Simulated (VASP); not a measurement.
# Na2LiSCl in VASP: a series of runs

The runs below take Na2LiSCl through single point, with PBE+D3(BJ).

Program: VASP 6.6.1. These are calculated values, not measurements. Logs are shortened: lines on timing, memory, paths and dates and some standing lists are left out, and cuts for length are marked.

**1. The cell of the first run**

The cell holds a disordered packing, 20 atoms: a = 7.410 Å, b = 7.255 Å, c = 7.725 Å, α = 88.32°, β = 87.47°, γ = 89.77°.

**2. Single point, PBE+D3(BJ)**

Contents of INCAR:

```
SYSTEM = Na2LiSCl
PREC = Accurate
ENCUT = 520
EDIFF = 1E-6
ISMEAR = -1
SIGMA = 0.1551
LREAL = Auto
LASPH = .True.
NELM = 60
ALGO = Normal
ISIF = 2
LWAVE = .False.
LCHARG = .False.
GGA = PE
IVDW = 12
NBANDS = 76
ISYM = 0
```

Contents of KPOINTS:

```
Automatic mesh
0
Gamma
  1 1 1
  0.25 0.25 0.25
```

Contents of POSCAR:

```
Na2LiSCl
1.0
    7.4085490000      0.0137370000      0.1666930000
    0.0137370000      7.2540610000      0.1094660000
    0.1666930000      0.1094660000      7.7222800000
Na S Li Cl
8 4 4 4
Direct
    0.0986025278      0.8864412003      0.6593276178
    0.0853622036      0.5964779561      0.4321424064
    0.7088392099      0.6916423526      0.7981552267
    0.3176191361      0.2409943888      0.3814048988
    0.9051813147      0.1613379104      1.0081621743
    0.4489276320      0.2145971927      0.6322324249
    0.3204140760      0.8197928489      0.9893404244
    0.7542681312     -0.0480360590      0.3934566084
    0.1107208292      0.2728424697      0.6768687019
    0.7957089276      0.4492176833      0.3425069835
    0.4219796772      0.6958842410      0.6753104365
    0.7228478663      1.0353157766      0.7361138736
    0.5542521704      0.2409263690      1.0226706099
    0.2490323798      0.4428694096      0.8493260932
    0.8240103607      0.2899559574      0.5630274896
    0.5752584991      0.6928900939      0.3923379530
    0.5786189198      0.9606232148      0.1650477185
    1.0685808239      0.6269991431     -0.0398125983
    0.1078129616      0.9594497157      0.2664864796
    0.3558403203      0.4768577036      0.1383438834
```

Potentials or basis: VASP PAW PBE potentials, release 64 (Na_pv, S, Li_sv, Cl).

Launch:

```sh
$ cat potpaw_PBE.64/Na_pv/POTCAR potpaw_PBE.64/S/POTCAR potpaw_PBE.64/Li_sv/POTCAR potpaw_PBE.64/Cl/POTCAR > POTCAR
$ mpirun -np 1 vasp_std > vasp.out
```

OUTCAR:

```text
SYSTEM = Na2LiSCl
   PREC = Accurate
   ENCUT = 520
   EDIFF = 1E-6
   ISMEAR = -1
   LREAL = Auto
   LASPH = .True.
   NELM = 60
   ISIF = 2
   GGA = PE
   IVDW = 12
   ISYM = 0
 IVDW          = 12

 ion  position               nearest neighbor table
   1  0.099  0.886  0.659-  11 2.77   2 2.78
   2  0.085  0.596  0.432-  10 2.53   1 2.78
   3  0.709  0.692  0.798-  11 2.37  12 2.53
   4  0.318  0.241  0.381-   6 2.21  20 2.51   9 2.71
   5  0.905  0.161  0.008-  13 2.66  12 2.73
   6  0.449  0.215  0.632-   4 2.21   9 2.55  12 2.55
   7  0.320  0.820  0.989-  18 2.36  17 2.62  11 2.69  20 2.73
   8  0.754  0.952  0.393-  17 2.24  16 2.31  12 2.73
   9  0.111  0.273  0.677-  14 2.14  15 2.34   6 2.55   4 2.71
  10  0.796  0.449  0.343-  15 2.05  16 2.43   2 2.53
  11  0.422  0.696  0.675-   3 2.37  16 2.42  14 2.56   7 2.69   1 2.77
  12  0.723  0.035  0.736-  15 2.35   3 2.53   6 2.55   5 2.73   8 2.73
  13  0.554  0.241  0.023-  17 2.29  20 2.42   5 2.66
  14  0.249  0.443  0.849-  18 2.06   9 2.14  20 2.42  11 2.56
  15  0.824  0.290  0.563-  10 2.05   9 2.34  12 2.35
  16  0.575  0.693  0.392-   8 2.31  11 2.42  10 2.43  17 2.58
  17  0.579  0.961  0.165-   8 2.24  13 2.29  16 2.58   7 2.62
  18  0.069  0.627  0.960-  14 2.06   7 2.36
  19  0.108  0.959  0.266-
  20  0.356  0.477  0.138-  13 2.42  14 2.42   4 2.51   7 2.73

IMPORTANT INFORMATION: All symmetrisations will be switched off!
NOSYMM: (Re-)initialisation of all symmetry stuff for point group C_1.

----------------------------------------------------------------------------------------

                                     Primitive cell

  volume of cell :     414.7200

  direct lattice vectors                    reciprocal lattice vectors
     7.408549000  0.013737000  0.166693000     0.135045112 -0.000211790 -0.002912079
     0.013737000  7.254061000  0.109466000    -0.000211790  0.137883644 -0.001949977
     0.166693000  0.109466000  7.722280000    -0.002912079 -0.001949977  0.129585936

  length of vectors
     7.410436799  7.254899896  7.724854546     0.135076672  0.137897595  0.129633319

  position of ions in fractional coordinates (direct lattice)
     0.098602528  0.886441200  0.659327618
     0.085362204  0.596477956  0.432142406
     0.708839210  0.691642353  0.798155227
     0.317619136  0.240994389  0.381404899
     0.905181315  0.161337910  0.008162174
     0.448927632  0.214597193  0.632232425
[... 12 lines left out ...]
     0.107812962  0.959449716  0.266486480
     0.355840320  0.476857704  0.138343883

  ion indices of the primitive-cell ions
   primitive index   ion index
                 1           1
                 2           2
                 3           3
                 4           4
                 5           5
                 6           6
[... 12 lines left out ...]
                19          19
                20          20

----------------------------------------------------------------------------------------

 KPOINTS: Automatic mesh

Automatic generation of k-mesh.
 Grid dimensions read from file:
 generate k-points for:    1    1    1

 Generating k-lattice:

  Cartesian coordinates                     Fractional coordinates (reciprocal lattice)
     0.135045112 -0.000211790 -0.002912079     1.000000000  0.000000000  0.000000000
    -0.000211790  0.137883644 -0.001949977     0.000000000  1.000000000  0.000000000
    -0.002912079 -0.001949977  0.129585936     0.000000000  0.000000000  1.000000000

  Length of vectors
     0.135076672  0.137897595  0.129633319

  Shift w.r.t. Gamma in fractional coordinates (k-lattice)
     0.250000000  0.250000000  0.250000000

 Subroutine IBZKPT returns following result:
 ===========================================

 Found      1 irreducible k-points:

 Following reciprocal coordinates:
            Coordinates               Weight
  0.250000  0.250000  0.250000      2.000000
   k-points           NKPTS =      1   k-points in BZ     NKDIM =      1   number of bands    NBANDS=     76
   number of dos      NEDOS =    301   number of ions     NIONS =     20
   total plane-waves  NPLWV = 181440
   dimension x,y,z NGX =    56 NGY =   54 NGZ =   60
   dimension x,y,z NGXF=   112 NGYF=  108 NGZF=  120
   ions per type =               8   4   4   4
   NGX,Y,Z   is equivalent  to a cutoff of  12.56, 12.37, 12.91 a.u.
   NGXF,Y,Z  is equivalent  to a cutoff of  25.13, 24.75, 25.83 a.u.
 SYSTEM =  Na2LiSCl
   PREC   = accura    normal or accurate (medium, high low for compatibility)
   ISTART =      0    job   : 0-new  1-cont  2-samecut
   ICHARG =      2    charge: 1-file 2-atom 10-const
   ISPIN  =      1    spin polarized calculation?
   LNONCOLLINEAR =      F non collinear calculations
   LSORBIT =      F    spin-orbit coupling
   LASPH  =      T    aspherical Exc in radial PAW
   ENCUT  =  520.0 eV  38.22 Ry    6.18 a.u.  13.78 13.49 14.36*2*pi/ulx,y,z
   NELM   =     60;   NELMIN=  2; NELMDL= -5     # of ELM steps
   EDIFF  = 0.1E-05   stopping-criterion for ELM
   LREAL  =      T    real-space projection
   EDIFFG = 0.1E-04   stopping-criterion for IOM
   NSW    =      0    number of steps for IOM
   IBRION =     -1    ionic relax: 0-MD 1-quasi-New 2-CG
   NFREE  =      0    steps in history (QN), initial steepest desc. (CG)
   ISIF   =      2    stress and relaxation
   ISYM   =      0    0-nonsym 1-usesym 2-fastsym
   POTIM  = 0.5000    time-step for ionic-motion
   TEBEG  =    0.0;   TEEND  =   0.0 temperature during run
   PSTRESS=    0.0 pullay stress
   NELECT =     120.0000    total number of electrons
   NUPDOWN=      -1.0000    fix difference up-down
   EMIN   =  10.00;   EMAX   =-10.00  energy-range for DOS
   EFERMI =   0.00;   METHOD = LEGACY
   ISMEAR =    -1;   SIGMA  =   0.16  broadening in eV -4-tet -1-fermi 0-gaus
   EFERMI_NEDOS =   21; number of points for ismear=-14 and -15
   IALGO  =     38    algorithm
   IMIX   =      4    mixing-type and parameters
     AMIX     =   0.40;   BMIX     =  1.00
     AMIX_MAG =   1.60;   BMIX_MAG =  1.00
  volume/ion in A,a.u.               =      20.74       139.93
  Fermi-wavevector in a.u.,A,eV,Ry     =   1.082805  2.046205 15.952378  1.172467
  Thomas-Fermi vector in A             =   2.218856
   LORBIT       =      0    0 simple, 1 ext, 2 COOP (PROOUT), +10 PAW based schemes
   GGA     = PE    functional components
   LHFCALC =     F    Hartree Fock is set to
   AEXX    =    0.0000 exact exchange contribution
   IVDW    =    12    specifies the selected vdW correction
   LEPSILON=     F    determine dielectric tensor
   LRPA    =     F    only Hartree local field effects (RPA)
 non-spin polarized calculation
  energy-cutoff  :      520.00
  volume of cell :      414.72
 maximum number of plane-waves:     11178
 NGX is ok and might be reduce to    56

 number of electron     120.0000018 magnetization

 Free energy of the ion-electron system (eV)
  ---------------------------------------------------
  ext. energy  EPLUGINS =         0.00000000
  ---------------------------------------------------
  free energy    TOTEN  =       -61.72800610 eV

  energy without entropy =      -61.72475686  energy(sigma->0) =      -61.72638148

 E-fermi :   2.7471     XC(G=0):  -8.0772

 val. band max:        1.5108027231   @ k =   0.2500   0.2500   0.2500
 cond. band min:       3.9037857713   @ k =   0.2500   0.2500   0.2500
 fundamental gap:      2.3929830482
 Fermi energy:         2.7470513661

 k-point     1 :       0.2500    0.2500    0.2500
  band No.  band energies     occupation
      1     -45.4459      2.00000
      2     -44.0876      2.00000
      3     -42.6393      2.00000
      4     -42.3776      2.00000
      5     -23.0183      2.00000
      6     -22.6737      2.00000
[... 64 lines left out ...]
     71       7.3286      0.00000
     72       7.4910      0.00000
 [bands above 72 left out]

------------------------ aborting loop because EDIFF is reached ----------------------------------------

 Edisp (eV)   -4.62188

 E8    (eV) :    -1.9493

  FORCE on cell =-STRESS in cart. coord.  units (eV):
  Direction    XX          YY          ZZ          XY          YZ          ZX
  --------------------------------------------------------------------------------------
  -------------------------------------------------------------------------------------
  Total      16.40437     2.37366     6.15339     3.83005    -0.80162     7.91874
  in kB      63.37457     9.17011    23.77222    14.79653    -3.09686    30.59227
  external pressure =       32.11 kB  Pullay stress =        0.00 kB

 VOLUME and BASIS-vectors are now :
 -----------------------------------------------------------------------------
  energy-cutoff  :      520.00
  volume of cell :      414.72
      direct lattice vectors                 reciprocal lattice vectors
     7.408549000  0.013737000  0.166693000     0.135045112 -0.000211790 -0.002912079
     0.013737000  7.254061000  0.109466000    -0.000211790  0.137883644 -0.001949977
     0.166693000  0.109466000  7.722280000    -0.002912079 -0.001949977  0.129585936

 POSITION                                       TOTAL-FORCE (eV/Angst)
 -----------------------------------------------------------------------------------
      0.85258      6.50383      5.20498         0.035537      0.506468      0.337106
      0.71264      4.37536      3.41665         0.671770     -0.231750     -0.202500
      5.39402      5.11432      6.35745         1.274552     -0.525428      0.903544
      2.41998      1.79430      3.02464        -0.824668     -0.258384     -1.115406
      6.70966      1.18368      0.23158         0.762187      0.141087     -0.003317
      3.43424      1.63208      4.98060         0.789594      0.025845      0.989707
[... 12 lines left out ...]
      0.85634      6.99056      2.18088        -0.158724      0.059559      0.252268
      2.66587      3.47919      1.17985         1.368674     -0.903455      0.334643
 -----------------------------------------------------------------------------------
    total drift:                                0.000813     -0.006003      0.007630

  FREE ENERGIE OF THE ION-ELECTRON SYSTEM (eV)
  ---------------------------------------------------
  free  energy   TOTEN  =       -66.3498833623 eV

  energy  without entropy=      -66.3466341294  energy(sigma->0) =      -66.34825875
```

Wall time 50 s (1 thread of AMD EPYC 9R45 (Zen 5), shared host); peak memory 0.44 GiB.

What came out:

| Property | Result |
| --- | --- |
| Free energy | -66.3499 eV |
| Largest force | 3.586 eV/Å |
| Dispersion energy per atom | -0.231 eV |

Forces in eV/Å, atoms in the order of the input:
```
Na   0.036  0.506  0.337
Na   0.672 -0.232 -0.203
Na   1.275 -0.525  0.904
Na  -0.825 -0.258 -1.115
Na   0.762  0.141 -0.003
Na   0.790  0.026  0.990
Na   0.646  0.612  0.150
Na   1.881  0.598  1.659
S    0.186 -0.808 -0.265
S   -1.274  0.585 -1.253
S   -1.189 -0.422 -1.580
S   -0.062  0.933  0.140
Li  -0.160  0.205  0.087
Li   0.558  0.607 -0.146
Li   0.731 -0.712  1.340
Li  -0.704 -1.365  0.022
Cl  -1.106  0.108 -1.011
Cl  -3.426  0.844 -0.639
Cl  -0.159  0.060  0.252
Cl   1.369 -0.903  0.335
```

Levels at points of the mesh, in eV from the Fermi level:
```
           k point  band 57  band 58  band 59  band 60  band 61  band 62  band 63  band 64
(0.25, 0.25, 0.25)    -1.71    -1.47    -1.38    -1.24     1.16     1.92     2.29     2.54
```

Caveat: the k points lie up to 0.87 Å⁻¹ apart, too coarse for converged energies, forces and pressures; the cutoff is under 1.25 times the usual one of these potentials, so pressure, stress and relaxed cells hold a basis-set (Pulay) error; the atoms stand as in a frame of molecular dynamics.

[end of part 1 of 2]
